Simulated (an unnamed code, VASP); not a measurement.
**One calculation of Hf, two programs**

Contents of INCAR:

```
SYSTEM = Hf
  ALGO = Normal
  DIPOL = 0.5 0.5 0.500
  EDIFF = 1E-6
  ENCUT = 520
  GGA = PE
  IDIPOL = 3
  ISIF = 2
  ISMEAR = 0
  LASPH = .True.
  LCHARG = .False.
  LDIPOL = .True.
  LREAL = .False.
  LWAVE = .False.
  NBANDS = 28
  NELM = 100
  PREC = Accurate
  SIGMA = 0.1
```

File KPOINTS:

```
k-points
0
Gamma
  12 12 1
  0 0 0
```

File POSCAR:

```
Hf
1.0
    3.2047644779      0.0000000000      0.0000000000
   -1.6023822390      2.7754074510      0.0000000000
    0.0000000000      0.0000000000     14.6013660601
Hf
4
Direct
    0.3333333333      0.6666666667      0.2397035993
    0.6666666667      0.3333333333      0.4132345331
    0.3333333333      0.6666666667      0.5867654669
    0.6666666667      0.3333333333      0.7602964007
```

Input for the unnamed code:

```yaml
crystal:
  lattice:
    - [3.2047644779, 0.0, 0.0]
    - [-1.602382239, 2.775407451, 0.0]
    - [0.0, 0.0, 14.6013660601]
  atoms:
    - { symbol: Hf, position: [0.3333333333, 0.6666666667, 0.2397035993] }
    - { symbol: Hf, position: [0.6666666667, 0.3333333333, 0.4132345331] }
    - { symbol: Hf, position: [0.3333333333, 0.6666666667, 0.5867654669] }
    - { symbol: Hf, position: [0.6666666667, 0.3333333333, 0.7602964007] }
basis:
  ecutwfc: 420
kpoints:
  mp_grid: { grid: [12, 12, 1] }
hamiltonian:
  xc: pbe
scf:
  occupations: { method: gaussian, width: 0.1 }
output:
  forces: true
  stress: true
  eigenvalues: true
efield:
  axis: 3
  dipole_correction: true
  ramp_width: 0.04
```

Alike in both runs: task single point; functional PBE; k mesh 12 × 12 × 1; occupations gaussian, width 0.1 eV; no spin polarisation.

```csv
,VASP,unnamed code
version,VASP 6.6.1,unnamed code
potentials or method,"VASP PAW PBE potentials, release 64 (Hf_pv)","scalar-relativistic, plane waves, PAW"
plane-wave cutoff (eV),520,420
valence electrons in the cell,40,104
```

|  | VASP | unnamed code | unnamed code less VASP |
| --- | --- | --- | --- |
| gap on the k mesh at the Fermi level (eV) | none | none | - |
| rms of the force components (eV/Å) | 0.407 | 0.396 | -0.0112 |

Atom by atom the forces differ by 0.015 eV/Å (rms over components). A gap of «none» marks a metal or a gap that the smearing closes. With one functional, cell and mesh, what is left measures potentials, basis and numerics. VASP's potentials hold 40 valence electrons a cell and the unnamed code's 104, so a difference there can come from the potentials and not from the codes. The unnamed code's warnings: vacuum density over bound.

Neither program's run includes spin-orbit coupling.

Time and hardware:

|  | unnamed code | VASP |
| --- | --- | --- |
| wall time | 7.7 s | not given |
| run on | 2 threads | 1 core |
| processor | Arm Neoverse V1 | AMD EPYC 9R45 (Zen 5) |
| launch command | `dft run input.yaml --threads 2 --pin off --max-ram 5632MiB --backend cpu --events-out ev --progress --plain --runs-dir out` | `mpirun -np 1 vasp_std > vasp.out` |

Each time is that of a single run on a shared host, so it is rough. A time includes anything else that the run computed. The unnamed code was a development build.
